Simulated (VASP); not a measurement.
Input of a VASP 6.6.1 run:

The input INCAR:

```
ALGO     = Fast           # electronic algorithm
EDIFF    = 1E-7           # SCF threshold, eV
ENCUT    = 520            # plane-wave cutoff, eV
GGA      = PS             # functional
ISIF     = 2              # what is computed and relaxed
ISMEAR   = 0              # smearing method
LASPH    = True           # aspherical terms in the spheres
LCHARG   = False          # write CHGCAR
LREAL    = False          # projectors in reciprocal space
LWAVE    = False          # write WAVECAR
NBANDS   = 26             # bands
NELM     = 80             # most SCF steps
PREC     = Accurate       # precision mode
SIGMA    = 0.1            # smearing width, eV
```

The input KPOINTS:

```
k-points
0
Gamma
  12 12 12
```

File POSCAR:

```
FeCo3
1.0
    3.5357026200      0.0000000000      0.0000000000
    0.0000000000      3.5357026200      0.0000000000
    0.0000000000      0.0000000000      3.5357026200
Fe Co
1 3
Direct
    0.0000000000      0.0000000000      0.0000000000
    0.5000000000      0.5000000000      0.0000000000
    0.5000000000      0.0000000000      0.5000000000
    0.0000000000      0.5000000000      0.5000000000
```

Potentials or basis: VASP PAW PBE potentials, release 64 (Fe, Co).

The run is started by

```bash
$ cat potpaw_PBE.64/Fe/POTCAR potpaw_PBE.64/Co/POTCAR > POTCAR
$ mpirun -np 1 vasp_std > vasp.out
```

Question: Estimate the band gap on the k mesh.

Answer: Zero (an odd number of electrons rules out a gap without spin polarisation).

Question: What does it give for the pressure?

Answer: -26.0 GPa.

Caveat: the cell stands under tension; the PAW data sets were made with another functional, which shifts forces and pressure a little; the run has no spin polarisation. Spin polarisation is off, so any magnetic state and its effect on volume and gap are missing.

The PBEsol single point behind this (4 atoms in its input) took 51 s of wall time on one MPI rank of Intel Xeon 6975P-C (Granite Rapids). The host was shared, so the time is rough.
